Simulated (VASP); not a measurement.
# Co14NiW5 in VASP: notebook, part 3 of 3

VASP 6.6.1. Earlier steps stand in the parts before.

### 5 Single point, PBE

INCAR

```
PREC     = Accurate       # precision mode
ENCUT    = 400            # plane-wave cutoff, eV
EDIFF    = 1E-6           # SCF threshold, eV
ISMEAR   = -1             # smearing method
SIGMA    = 0.2809         # smearing width, eV
LREAL    = Auto         
LASPH    = T              # aspherical terms in the spheres
NELM     = 120            # most SCF steps
ALGO     = Normal         # electronic algorithm
ISIF     = 2              # what is computed and relaxed
LWAVE    = F              # write WAVECAR
LCHARG   = T              # write CHGCAR
GGA      = PE             # functional
LELF     = T              # ELF
LVHAR    = T            
NBANDS   = 119            # bands
ISYM     = -1           
GGA_COMPAT= F
```

KPOINTS

```
explicit points
1
Reciprocal
  0.25000000   0.25000000   0.25000000 1
```

POSCAR

```
Co14NiW5
1.0
    6.4067140000     -0.0639040000     -0.2633820000
   -0.0639040000      6.1558140000      0.0545630000
   -0.2633820000      0.0545630000      6.6380590000
Co W Ni
14 5 1
Direct
    0.7585726353      0.9394070444      0.4892287808
    0.6145664124      0.2063328848      0.6957716992
    0.2730927528      0.5222627411      0.8444445121
    0.3266610463      0.3541878381      0.2422977995
    0.5122548612      0.6094460218      0.5702908797
    0.5444748828      0.0727872050      0.1515610806
    0.2809655371      0.8115529321      0.1285105333
    1.0165200206      0.2687039528      0.9431691978
   -0.0379893113      0.5512794140      0.0622912271
    0.6798392027      0.4710158914      1.0040911611
    0.3529185491      1.0142500972      0.5117379742
    0.6261945899      0.7389560826      0.2185206131
    0.8317607006      0.5235161699      0.7240743392
    0.2938723849      0.1094391329      0.9263910383
    0.1137669716      0.6358674832      0.4138740459
    0.0443715337      0.8916736237      0.7785961642
    0.7039498554      0.8684101936      0.8962590805
    0.9535467788      0.9920682388      0.2146857746
    0.7625272662      0.3696543150      0.4164055348
    0.0461756710      0.2351819749      0.6052511143
```

Potentials or basis: VASP PAW PBE potentials, release 64 (Co, W_sv, Ni).

Launch:

```
> cat potpaw_PBE.64/Co/POTCAR potpaw_PBE.64/W_sv/POTCAR potpaw_PBE.64/Ni/POTCAR > POTCAR
> mpirun -np 1 vasp_std > vasp.out
```

OUTCAR:

```text
PREC = Accurate
   ENCUT = 400
   EDIFF = 1E-6
   ISMEAR = -1
   LREAL = Auto
   LASPH = T
   NELM = 120
   ISIF = 2
   GGA = PE
   ISYM = -1

 ion  position               nearest neighbor table
   1  0.759  0.939  0.489-  12 2.29  18 2.31   2 2.40  16 2.56   5 2.62  20 2.64   6 2.66  11 2.67
                            19 2.68  17 2.78  13 3.00  15 3.05
   2  0.615  0.206  0.696-  11 2.31  19 2.35  13 2.38   1 2.40  17 2.50  10 2.64   5 2.68  14 2.71
                            20 2.88   8 2.96
   3  0.273  0.522  0.844-   8 2.37   5 2.52   9 2.57  14 2.59   7 2.61  20 2.72  16 2.74  10 2.76
                             4 2.82  13 2.88  15 3.03
   4  0.327  0.354  0.242-   6 2.36  15 2.57  14 2.60  11 2.73   8 2.75   3 2.82   9 2.83   5 2.87
                             7 2.92  10 2.94  19 2.94  12 3.03  18 3.23
   5  0.512  0.609  0.570-  13 2.28  19 2.49   3 2.52  12 2.61   1 2.62   2 2.68  15 2.69  11 2.72
                             4 2.87  17 2.89  10 3.10
   6  0.544  0.073  0.152-  14 2.12  12 2.16   7 2.31   4 2.36  17 2.43   1 2.66  18 2.68  10 2.77
                            11 2.79  19 2.83
   7  0.281  0.812  0.129-  14 2.26  12 2.30   6 2.31  15 2.47  18 2.51   9 2.59   3 2.61  16 2.71
                            11 2.85   4 2.92  17 3.24
[... 176 lines left out ...]
      2     -64.5775      2.00000
      3     -64.4897      2.00000
      4     -64.4582      2.00000
      5     -64.2930      2.00000
      6     -29.3841      2.00000
[... 107 lines left out ...]
    114      10.2031      0.14314
    115      10.2797      0.11088
 [bands above 115 left out]

------------------------ aborting loop because EDIFF is reached ----------------------------------------

  FORCE on cell =-STRESS in cart. coord.  units (eV):
  Direction    XX          YY          ZZ          XY          YZ          ZX
  --------------------------------------------------------------------------------------
  -------------------------------------------------------------------------------------
  Total       14.6052097      8.6349744      6.7173445     -2.4971543      3.3590715      1.0861667
  in kB       89.5445414     52.9410287     41.1840393    -15.3100534     20.5944674      6.6592880
  external PRESSURE =      61.2232031 kB  Pullay stress =       0.0000000 kB

 VOLUME and BASIS-vectors are now :
 -----------------------------------------------------------------------------
  energy-cutoff  :      400.00
  volume of cell :      261.32
      direct lattice vectors                 reciprocal lattice vectors
     6.406714000 -0.063904000 -0.263382000     0.156356410  0.001568274  0.006190950
    -0.063904000  6.155814000  0.054563000     0.001568274  0.162475619 -0.001273279
    -0.263382000  0.054563000  6.638059000     0.006190950 -0.001273279  0.150902554

 POSITION                                       TOTAL-FORCE (eV/Angst)
 -----------------------------------------------------------------------------------
      4.67107      5.76103      3.09899        -0.487429      0.035294      1.466370
      3.74091      1.26884      4.46797        -0.967744      0.290418      1.717265
      1.49384      3.24358      5.56204         0.180319      0.624326     -0.521483
      2.00637      2.17266      1.54168        -0.350309      1.050141      0.070354
      3.09272      3.75002      3.68396        -1.204872      0.356541     -0.344538
      3.44373      0.42154      0.86664         1.401225      2.211926      1.702588
[... 12 lines left out ...]
      4.75200      2.24952      2.58346        -2.059887      0.198941     -4.397026
      0.12139      1.47781      4.01836         2.131839      0.256279     -0.975607
 -----------------------------------------------------------------------------------
    total drift:                                0.003415      0.004268     -0.012646

  FREE ENERGIE OF THE ION-ELECTRON SYSTEM (eV)
  ---------------------------------------------------
  free  energy   TOTEN  =      -158.8851671429 eV

  energy  without entropy=     -150.3875478947  energy(sigma->0) =     -154.63635752
```

Run time: 3.7 min. Hardware: 1 thread of AMD EPYC 7R13, shared host; peak memory 0.25 GiB.

What came out:

* Free energy: -158.8852 eV
* Pressure: 6.1 GPa
* Largest force: 8.418 eV/Å

Forces on the atoms (eV/Å):
```
Co  -0.487  0.035  1.466
Co  -0.968  0.290  1.717
Co   0.180  0.624 -0.521
Co  -0.350  1.050  0.070
Co  -1.205  0.357 -0.345
Co   1.401  2.212  1.703
Co  -0.163 -1.430 -0.124
Co  -2.178 -2.331  0.054
Co   5.475  5.243  3.660
Co  -7.349 -3.735 -0.026
Co  -0.178 -0.800 -0.532
Co   0.137 -2.767  2.169
Co   2.399  1.460 -1.149
Co   2.925  1.539 -1.888
W   -0.132  0.053  1.689
W    2.358 -3.535 -1.187
W   -3.766  0.589 -1.380
W    1.828  0.691 -0.005
W   -2.060  0.199 -4.397
Ni   2.132  0.256 -0.976
```

Caveat: atoms lie so close that the PAW spheres overlap strongly, which falsifies energies and pressures; the atoms stand as in a frame of molecular dynamics; spin-orbit coupling is left out, which moves the levels of the heavy elements; the run has no spin polarisation. Spin polarisation is off, so any magnetic state and its effect on volume and gap are missing.

### 6 Single point, PBE

INCAR

```
ALGO = Normal ; EDIFF = 1E-6
ENCUT = 400 ; GGA = PE
GGA_COMPAT = F ; ISIF = 2
ISMEAR = -1 ; ISYM = -1
LASPH = T ; LCHARG = F
LREAL = Auto ; LWAVE = F
NBANDS = 119 ; NELM = 120
PREC = Accurate ; SIGMA = 0.2025
```

KPOINTS is that of step 5.

POSCAR

```
Co14NiW5
1.0
    6.4067140000     -0.0639040000     -0.2633820000
   -0.0639040000      6.1558140000      0.0545630000
   -0.2633820000      0.0545630000      6.6380590000
Co W Ni
14 5 1
Direct
    0.7583012064      0.9986280885      0.5385281667
    0.6083654127      0.2654772255      0.6945468947
    0.2749564877      0.5097620221      0.8357243351
    0.3326756272      0.4608839800      0.1815927758
    0.4712205977      0.5558603045      0.5201187000
    0.5483219137      0.1446378588      0.1988015242
    0.2398673416      0.8469579983      0.0727705450
   -0.0880560134      0.2426879972      0.8976907023
    0.9996346359      0.5225312323      0.0817875976
    0.6120088456      0.4382192406     -0.0066038043
    0.3999296382     -0.0025404673      0.5055210994
    0.6349588298      0.7688291716      0.2381839481
    0.8545328961      0.5422740326      0.7279289752
    0.3093687686      0.1252317501      0.8649733522
    0.1057550200      0.6530026202      0.4482982430
    0.0809387185      0.8735470212      0.7444664857
    0.6930808514      0.8801503092      0.8836582169
    0.9414942521      0.9825166566      0.1711683465
    0.7208175753      0.4126237199      0.3572064344
    0.0476620291      0.2761748707      0.5313245018
```

Potentials or basis: VASP PAW PBE potentials, release 64 (Co, W_sv, Ni).

Launch:

```
> cat potpaw_PBE.64/Co/POTCAR potpaw_PBE.64/W_sv/POTCAR potpaw_PBE.64/Ni/POTCAR > POTCAR
> mpirun -np 1 vasp_std > vasp.out
```

OUTCAR:

```text
EDIFF = 1E-6
   ENCUT = 400
   GGA = PE
   ISIF = 2
   ISMEAR = -1
   ISYM = -1
   LASPH = T
   LREAL = Auto
   NELM = 120
   PREC = Accurate

 ion  position               nearest neighbor table
   1  0.758  0.999  0.539-   2 2.23  11 2.29  17 2.46  20 2.50  16 2.51  12 2.53   6 2.68  18 2.80
                            19 2.81   8 2.93  13 3.11  15 3.21
   2  0.608  0.265  0.695-   1 2.23  10 2.27   5 2.27   8 2.28  13 2.30  11 2.41  14 2.44  19 2.55
                            17 2.71   3 2.87  20 3.10
   3  0.275  0.510  0.836-   4 2.31  10 2.37  14 2.39   9 2.50   5 2.54  16 2.62   7 2.65  13 2.74
                            20 2.80  15 2.84   2 2.87   8 2.87
   4  0.333  0.461  0.182-   9 2.22  10 2.27   3 2.31   6 2.41   5 2.43   7 2.54  19 2.68  15 2.69
                            12 2.69  14 2.97
   5  0.471  0.556  0.520-  19 2.21   2 2.27   4 2.43  15 2.44   3 2.54  12 2.55  13 2.72  11 2.76
[... 5 lines left out ...]
   8  0.912  0.243  0.898-  13 2.17   9 2.17   2 2.28  18 2.40  10 2.42  17 2.61  20 2.65  14 2.69
                            16 2.78   3 2.87   1 2.93
   9  1.000  0.523  0.082-   8 2.17   4 2.22  13 2.46   7 2.50   3 2.50  10 2.55  15 2.61  19 2.73
                            18 2.94  12 3.07  16 3.15  17 3.18
  10  0.612  0.438  0.993-   2 2.27   4 2.27   6 2.30   3 2.37   8 2.42  19 2.46  13 2.51   9 2.55
                            12 2.62  14 2.80  17 2.85
  11  0.400  0.997  0.506-   1 2.29   2 2.41   6 2.47  14 2.64   5 2.76  16 2.78  15 2.82  12 2.83
                            20 2.88  17 3.10   7 3.12
  12  0.635  0.769  0.238-  19 2.38   6 2.40  18 2.41  17 2.50   1 2.53   5 2.55  10 2.62   4 2.69
                             7 2.73  11 2.83   9 3.07  15 3.31
  13  0.855  0.542  0.728-   8 2.17   2 2.30   9 2.46  16 2.48  10 2.51  20 2.52  17 2.61  15 2.63
                            19 2.67   5 2.72   3 2.74   1 3.11
  14  0.309  0.125  0.865-  16 2.22   7 2.24   3 2.39   2 2.44   6 2.59  11 2.64   8 2.69  10 2.80
                            20 2.83  17 2.91   4 2.97
  15  0.106  0.653  0.448-  20 2.40  16 2.43   5 2.44   9 2.61  13 2.63   4 2.69  11 2.82   3 2.84
                            18 2.87  19 2.88   7 2.93   1 3.21  12 3.31
  16  0.081  0.874  0.744-  14 2.22   7 2.34  15 2.43  13 2.48   1 2.51   3 2.62  17 2.72  11 2.78
                             8 2.78  20 2.84  18 3.13   9 3.15
  17  0.693  0.880  0.884-   1 2.46  18 2.47  12 2.50  13 2.61   8 2.61   2 2.71  16 2.72  10 2.85
                             6 2.90  14 2.91  11 3.10   9 3.18   7 3.26
  18  0.941  0.983  0.171-   7 2.25   8 2.40  12 2.41  17 2.47   6 2.75   1 2.80  15 2.87   9 2.94
                            20 3.05  16 3.13  19 3.33
[... 132 lines left out ...]
   NGX = 21   NGY = 21   NGZ = 21

 number of electron     205.9999986 magnetization

 Free energy of the ion-electron system (eV)
  ---------------------------------------------------
  ext. energy  EPLUGINS =         0.00000000
  ---------------------------------------------------
  free energy    TOTEN  =      -159.28578276 eV

  energy without entropy =     -154.89769397  energy(sigma->0) =     -157.09173836

 E-fermi :   9.4291     XC(G=0): -12.9118

 val. band max:        9.4253149984   @ k =   0.2500   0.2500   0.2500
 cond. band min:       9.4411268405   @ k =   0.2500   0.2500   0.2500
 fundamental gap:      0.0158118420
 Fermi energy:         9.4291431506

 k-point     1 :       0.2500    0.2500    0.2500
  band No.  band energies     occupation
      1     -64.6962      2.00000
      2     -64.5814      2.00000
      3     -64.5781      2.00000
      4     -64.4491      2.00000
      5     -64.3262      2.00000
      6     -29.3795      2.00000
[... 107 lines left out ...]
    114      10.2104      0.04134
    115      10.2822      0.02918
 [bands above 115 left out]

------------------------ aborting loop because EDIFF is reached ----------------------------------------

  FORCE on cell =-STRESS in cart. coord.  units (eV):
  Direction    XX          YY          ZZ          XY          YZ          ZX
  --------------------------------------------------------------------------------------
  -------------------------------------------------------------------------------------
  Total        1.9017992      6.5475363      3.9534503      2.2607793      2.1411836      5.3567198
  in kB       11.6599308     40.1429453     24.2386043     13.8608383     13.1275968     32.8420493
  external PRESSURE =      25.3471601 kB  Pullay stress =       0.0000000 kB

 VOLUME and BASIS-vectors are now :
 -----------------------------------------------------------------------------
  energy-cutoff  :      400.00
  volume of cell :      261.32
      direct lattice vectors                 reciprocal lattice vectors
     6.406714000 -0.063904000 -0.263382000     0.156356410  0.001568274  0.006190950
    -0.063904000  6.155814000  0.054563000     0.001568274  0.162475619 -0.001273279
    -0.263382000  0.054563000  6.638059000     0.006190950 -0.001273279  0.150902554

 POSITION                                       TOTAL-FORCE (eV/Angst)
 -----------------------------------------------------------------------------------
      4.65256      6.12829      3.42955         1.325808     -0.816601     -1.655983
      3.69773      1.63325      4.46470        -1.262067     -0.629313      0.352831
      1.50888      3.16603      5.50298        -0.777194      0.318961     -1.013031
      2.05408      2.82576      1.14295        -0.100360     -0.180024      1.360670
      2.84646      3.42004      3.35880        -1.323962      2.259231      1.815093
      3.45134      0.86617      1.18313        -1.447504     -2.562600     -0.791168
[... 12 lines left out ...]
      4.49762      2.51346      2.20382         2.681701     -1.182872      0.331821
      0.14777      1.72603      3.52948         1.277524     -1.419792      0.533286
 -----------------------------------------------------------------------------------
    total drift:                                0.003899      0.006868     -0.006994

  FREE ENERGIE OF THE ION-ELECTRON SYSTEM (eV)
  ---------------------------------------------------
  free  energy   TOTEN  =      -159.2857827564 eV

  energy  without entropy=     -154.8976939718  energy(sigma->0) =     -157.09173836
```

It took 3.5 min on 1 thread of AMD EPYC 7R13, shared host; peak memory 0.25 GiB.

Results:

```
Free energy   : -159.2858 eV
Pressure      : 2.5 GPa
Largest force : 3.998 eV/Å
```

Forces on the atoms (eV/Å):
```
Co   1.326 -0.817 -1.656
Co  -1.262 -0.629  0.353
Co  -0.777  0.319 -1.013
Co  -0.100 -0.180  1.361
Co  -1.324  2.259  1.815
Co  -1.448 -2.563 -0.791
Co   2.815 -1.896  2.114
Co   0.792 -2.328 -0.909
Co  -0.966  2.148  0.979
Co   0.646  1.675 -1.164
Co  -1.482 -0.663  0.059
Co  -0.770 -0.352 -0.051
Co  -0.656  1.803 -0.918
Co   1.952  2.234 -0.094
W    0.542 -0.222 -3.302
W   -0.898  0.670  0.786
W   -3.278 -0.563 -1.089
W    0.930  1.708  2.656
W    2.682 -1.183  0.332
Ni   1.278 -1.420  0.533
```

Stress tensor (GPa, compression positive):
```
1.17 1.39 3.28
1.39 4.01 1.31
3.28 1.31 2.42
```

Levels at points of the mesh, in eV from the Fermi level:
```
           k point  band 101  band 102  band 103  band 104  band 105  band 106
(0.25, 0.25, 0.25)     -0.16     -0.12      0.00      0.01      0.06      0.11
```

Caveat: the atoms stand as in a frame of molecular dynamics; spin-orbit coupling is left out, which moves the levels of the heavy elements; the run has no spin polarisation. Spin polarisation is off, so any magnetic state and its effect on volume and gap are missing.

### 7 Summary

| cell | smearing | pressure (GPa) | largest force (eV/Å) |
| --- | --- | --- | --- |
| as given, atomic positions A | fermi-dirac 0.05 eV | -18.1 | 1.39 |
| as given, atomic positions B | fermi-dirac 0.2809 eV | 1.1 | 4.98 |
| as given, atomic positions C | fermi-dirac 0.2809 eV | 6.7 | 8.15 |
| as given, atomic positions D | fermi-dirac 0.2809 eV | 6.1 | 8.42 |
| as given, atomic positions E | fermi-dirac 0.2025 eV | 2.5 | 4.00 |

Alike in all rows: task single point; level PBE; potentials or basis VASP PAW PBE potentials, release 64 (Co, W_sv, Ni); no spin polarisation; k mesh 1 × 1 × 1, shifted; cutoff (eV) 400.

Caveats: the atoms stand as in a frame of molecular dynamics; spin-orbit coupling is left out, which moves the levels of the heavy elements; the run has no spin polarisation; atoms lie so close that the PAW spheres overlap strongly, which falsifies energies and pressures (at least some runs).

Absolute energies hang on the potentials; compare differences alone.
